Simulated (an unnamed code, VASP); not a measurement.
## ZnS in VASP and in the unnamed code

INCAR

```
SYSTEM = ZnS
PREC = Accurate
ENCUT = 520
EDIFF = 1E-6
ISMEAR = 0
SIGMA = 0.01
LREAL = .FALSE.
LASPH = .TRUE.
NELM = 60
ALGO = Normal
ISIF = 2
LWAVE = .FALSE.
LCHARG = .TRUE.
LELF = .TRUE.
LVHAR = .TRUE.
NBANDS = 26
```

The input KPOINTS:

```
regular mesh
0
G
  9 9 6
  0 0 0
```

Contents of POSCAR:

```
ZnS
1.0
    3.7822379936      0.0000000000      0.0000000000
   -1.8911189968      3.2755141856      0.0000000000
    0.0000000000      0.0000000000      6.2081825480
Zn S
2 2
Direct
    0.3333333333      0.6666666667     -0.0562062353
    0.6666666667      0.3333333333      0.4437937647
    0.3333333333      0.6666666667      0.4312062353
    0.6666666667      0.3333333333      0.9312062353
```

Input for the unnamed code:

```yaml
crystal:
  lattice:
    - [3.7822379936, 0.0, 0.0]
    - [-1.8911189968, 3.2755141856, 0.0]
    - [0.0, 0.0, 6.208182548]
  atoms:
    - { symbol: Zn, position: [0.3333333333, 0.6666666667, -0.0562062353] }
    - { symbol: Zn, position: [0.6666666667, 0.3333333333, 0.4437937647] }
    - { symbol: S, position: [0.3333333333, 0.6666666667, 0.4312062353] }
    - { symbol: S, position: [0.6666666667, 0.3333333333, 0.9312062353] }
basis:
  ecutwfc: 420
  xc_grid: 2
kpoints:
  mp_grid: { grid: [9, 9, 6] }
hamiltonian:
  xc: lda
  pseudopotentials: { kind: paw, paw: { folder: soft_1 } }
scf:
  occupations: { method: fixed }
output:
  forces: true
  stress: true
  eigenvalues: true
  polarization: {}
```

Change from the starting cell: polar distortion scaled by 0.10.

Alike in both runs: task single point; functional LDA; k mesh 9 × 9 × 6; no spin polarisation.

|  | VASP | unnamed code |
| --- | --- | --- |
| version | VASP 6.6.1 | unnamed code |
| potentials or method | VASP PAW LDA potentials, release 64 (Zn, S), cutoff 520 eV | scalar-relativistic, plane waves, PAW |
| occupations | gaussian, width 0.01 eV | fixed |
| valence electrons in the cell | 36 | 36 |

|  | VASP | unnamed code | unnamed code less VASP |
| --- | --- | --- | --- |
| gap on the k mesh at the Fermi level (eV) | 2.42 | 2.39 | -0.032 |
| least direct gap on the mesh (eV) | 2.44 | 2.41 | -0.031 |
| pressure (GPa) | 3.2 | 3.0 | -0.27 |
| traceless stress, the component that is largest in VASP (GPa) | -5.30 | -5.05 | +0.252 |
| rms of the force components (eV/Å) | 0.125 | 0.123 | -0.0015 |

LDA's correlation is that of Perdew and Zunger in VASP and of Perdew and Wang (1992) in the unnamed code. Atom by atom the forces differ by 0.001 eV/Å (rms over components).

Time and hardware:

- unnamed code: 17 s of wall time on 4 threads of an AMD EPYC (Zen 3), started by `dft run input.yaml --threads 4 --pin off --max-ram 10240MiB --backend cpu --events-out ev --progress --plain --runs-dir out`.

Each run was timed once on a shared host, so it is rough. A time includes anything else that the run computed. The unnamed code was a development build. These times show the scale of the cost.
